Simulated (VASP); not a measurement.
# Sr (Fm-3m) in VASP: a series of runs, part 2 of 2

VASP 6.6.1. Earlier steps stand in the parts before.

## Step 4: Relaxation of cell and atoms, PBEsol, target pressure 0.28 GPa, at which the enthalpy is minimised

INCAR reads:

```
SYSTEM = Sr
PREC = Accurate
ENCUT = 600
EDIFF = 1E-6
ISMEAR = -1
SIGMA = 0.05
LREAL = .False.
LASPH = .True.
NELM = 100
ALGO = Normal
ISIF = 3
LWAVE = .False.
LCHARG = .False.
GGA = PS
IBRION = 2
NSW = 32
EDIFFG = -0.005
PSTRESS = 2.8000000000000003
```

KPOINTS reads:

```
Automatic mesh
0
Gamma
  11 11 11
  0 0 0
```

POSCAR reads:

```
Sr
1.0
    0.0000000000      2.9389979303      2.9389979303
    2.9389979303      0.0000000000      2.9389979303
    2.9389979303      2.9389979303      0.0000000000
Sr
1
Direct
    0.0000000000      0.0000000000      0.0000000000
```

Potentials or basis: VASP PAW PBE potentials, release 64 (Sr_sv).

Command:

```sh
> cat potpaw_PBE.64/Sr_sv/POTCAR > POTCAR
> mpirun -np 1 vasp_std > vasp.out
```

OUTCAR:

```text
SYSTEM = Sr
   PREC = Accurate
   ENCUT = 600
   EDIFF = 1E-6
   ISMEAR = -1
   LREAL = .False.
   LASPH = .True.
   NELM = 100
   ISIF = 3
   GGA = PS
   IBRION = 2
   NSW = 32
   EDIFFG = -0.005
   PSTRESS = 2.8000000000000003

 ion  position               nearest neighbor table
   1  0.000  0.000  0.000-

  LATTYP: Found a face centered cubic cell.
 ALAT       =     5.8779958606

  Lattice vectors:

 A1 = (   0.0000000000,   2.9389979303,   2.9389979303)
 A2 = (   2.9389979303,   0.0000000000,   2.9389979303)
 A3 = (   2.9389979303,   2.9389979303,   0.0000000000)

Analysis of symmetry for initial positions (statically):
=====================================================================
 Subroutine PRICEL returns:
 Original cell was already a primitive cell.

 Routine SETGRP: Setting up the symmetry group for a
 face centered cubic supercell.

 Subroutine GETGRP returns: Found 48 space group operations
 (whereof 48 operations were pure point group operations)
 out of a pool of 48 trial point group operations.

The static configuration has the point symmetry O_h .

Analysis of symmetry for dynamics (positions and initial velocities):
=====================================================================
 Subroutine PRICEL returns:
 Original cell was already a primitive cell.

 Routine SETGRP: Setting up the symmetry group for a
 face centered cubic supercell.

 Subroutine GETGRP returns: Found 48 space group operations
 (whereof 48 operations were pure point group operations)
 out of a pool of 48 trial point group operations.

The dynamic configuration has the point symmetry O_h .

 Subroutine INISYM returns: Found 48 space group operations
 (whereof 48 operations are pure point group operations),
 and found     1 'primitive' translations

----------------------------------------------------------------------------------------
[... 123 lines left out ...]
 non-spin polarized calculation
  energy-cutoff  :      600.00
  volume of cell :       50.77
 maximum number of plane-waves:      1715
 NGX is ok and might be reduce to    36

--------------------------------------- Ionic step        1  -------------------------------------------

 number of electron      10.0000000 magnetization

 Free energy of the ion-electron system (eV)
  ---------------------------------------------------
  ext. energy  EPLUGINS =         0.00000000
  ---------------------------------------------------
  free energy    TOTEN  =        -1.84471665 eV

  energy without entropy =       -1.83658773  energy(sigma->0) =       -1.84065219

------------------------ aborting loop because EDIFF is reached ----------------------------------------

  FORCE on cell =-STRESS in cart. coord.  units (eV):
  Direction    XX          YY          ZZ          XY          YZ          ZX
  --------------------------------------------------------------------------------------
  -------------------------------------------------------------------------------------
  Total        0.0942844      0.0942844      0.0942844      0.0000000     -0.0000000      0.0000000
  in kB        2.9752432      2.9752432      2.9752432      0.0000000     -0.0000000      0.0000000
  external PRESSURE =       0.1752432 kB  Pullay stress =       2.8000000 kB
[... 98 lines left out ...]
--------------------------------------- Ionic step        4  -------------------------------------------

 number of electron      10.0000000 magnetization

 Free energy of the ion-electron system (eV)
  ---------------------------------------------------
  ext. energy  EPLUGINS =         0.00000000
  ---------------------------------------------------
  free energy    TOTEN  =        -1.84490498 eV

  energy without entropy =       -1.83670885  energy(sigma->0) =       -1.84080691

 E-fermi :   1.7832     XC(G=0):  -7.6766

 val. band max:        1.7767474023   @ k =  -0.2727   0.4545   0.1818
 cond. band min:       1.8501863712   @ k =  -0.3636   0.2727   0.0909
 fundamental gap:      0.0734389689
 Fermi energy:         1.7831876933

 k-point     1 :       0.0000    0.0000    0.0000
  band No.  band energies     occupation
      1     -34.6240      2.00000
      2     -16.5090      2.00000
      3     -16.5090      2.00000
      4     -16.5090      2.00000
      5      -2.0125      2.00000
      6       4.1779      0.00000
      7       4.1779      0.00000
      8       4.1779      0.00000
      9       5.7819      0.00000
[... 265 lines left out ...]
 k-point    24 :      -0.1818    0.1818    0.0000
  band No.  band energies     occupation
      1     -34.6105      2.00000
      2     -16.6542      2.00000
      3     -16.5697      2.00000
      4     -16.5269      2.00000
      5      -0.6108      2.00000
      6       2.9396      0.00000
      7       3.7945      0.00000
      8       4.8238      0.00000
      9       4.9407      0.00000

 [... further k-points ...]

------------------------ aborting loop because EDIFF is reached ----------------------------------------

  FORCE on cell =-STRESS in cart. coord.  units (eV):
  Direction    XX          YY          ZZ          XY          YZ          ZX
  --------------------------------------------------------------------------------------
  -------------------------------------------------------------------------------------
  Total        0.0868790      0.0868790      0.0868790      0.0000000     -0.0000000      0.0000000
  in kB        2.7358261      2.7358261      2.7358261      0.0000000     -0.0000000      0.0000000
  external PRESSURE =      -0.0641739 kB  Pullay stress =       2.8000000 kB
[... 20 lines left out ...]
  energy  without entropy=       -1.8367088496  energy(sigma->0) =       -1.84080691

  enthalpy is  TOTEN    =        -1.7559880216 eV   P V=        0.0889169537

 reached required accuracy - stopping structural energy minimisation
```

OSZICAR:

```text
N       E                     dE             d eps       ncg     rms          rms(c)
DAV:   1     0.426374978783E+02    0.42637E+02   -0.53404E+03  1008   0.109E+03
DAV:   2     0.420508520359E-01   -0.42595E+02   -0.41990E+02  1117   0.177E+02
DAV:   3    -0.177162041828E+01   -0.18137E+01   -0.17977E+01  1420   0.313E+01
[... 25 lines left out ...]
DAV:   2    -0.184491984707E+01    0.66091E-04   -0.17309E-04  1091   0.132E-01    0.270E-02
DAV:   3    -0.184489803079E+01    0.21816E-04   -0.88731E-05  1514   0.605E-02    0.245E-02
DAV:   4    -0.184490169657E+01   -0.36658E-05   -0.28050E-06  1064   0.130E-02    0.141E-02
DAV:   5    -0.184490503670E+01   -0.33401E-05   -0.11135E-05  1463   0.191E-02    0.350E-03
DAV:   6    -0.184490497534E+01    0.61358E-07   -0.59721E-08   532   0.202E-03
   4 F= -.17559880E+01 E0= -.17518900E+01  d E =-.235768E-05
```

CONTCAR:

```text
Sr
   1.00000000000000
     0.0000000000000000    2.9410497906559327    2.9410497906559327
     2.9410497906559327   -0.0000000000000000    2.9410497906559327
     2.9410497906559327    2.9410497906559327   -0.0000000000000000
  Sr
     1
Direct
     0.0000000000000000    0.0000000000000000    0.0000000000000000

  0.00000000E+00  0.00000000E+00  0.00000000E+00
```

It took 95 s on 1 thread of AMD EPYC 7R13 (Zen 3), shared host; peak memory 0.18 GiB.

What came out:

| Quantity | Value |
| --- | --- |
| Free energy | -1.8449 eV |
| Relaxed volume | 50.88 Å³/atom |
| Relaxed cell | a = 4.159 Å, b = 4.159 Å, c = 4.159 Å, α = 60.00°, β = 60.00°, γ = 60.00° |
| Space group after relaxing (to 0.1 Å) | Fm-3m (No. 225) |
| Energy change on relaxing (the run minimises the enthalpy) | -0.2 meV/atom |
| Ionic steps | 4 |
| Pressure after relaxing | 0.3 GPa |

The path:
| step | energy change (eV) | largest force (eV/Å) | pressure (GPa) | volume (Å³) |
| --- | --- | --- | --- | --- |
| 1 | 0.0000 | 0.0000 | 0.30 | 50.77 |
| 2 | -0.0001 | 0.0000 | 0.32 | 50.81 |
| 3 | -0.0003 | 0.0000 | 0.25 | 50.94 |
| 4 | -0.0002 | 0.0000 | 0.27 | 50.88 |

Final structure:
```xyz
1
Lattice="0.0000 2.9410 2.9410 2.9410 0.0000 2.9410 2.9410 2.9410 0.0000" Properties=species:S:1:pos:R:3 pbc="T T T"
Sr    0.0000    0.0000    0.0000
```

Caveat: the cell is relaxed towards a set pressure, so the run minimises the enthalpy, not the energy; the PAW data sets were made with another functional, which shifts forces and pressure a little.
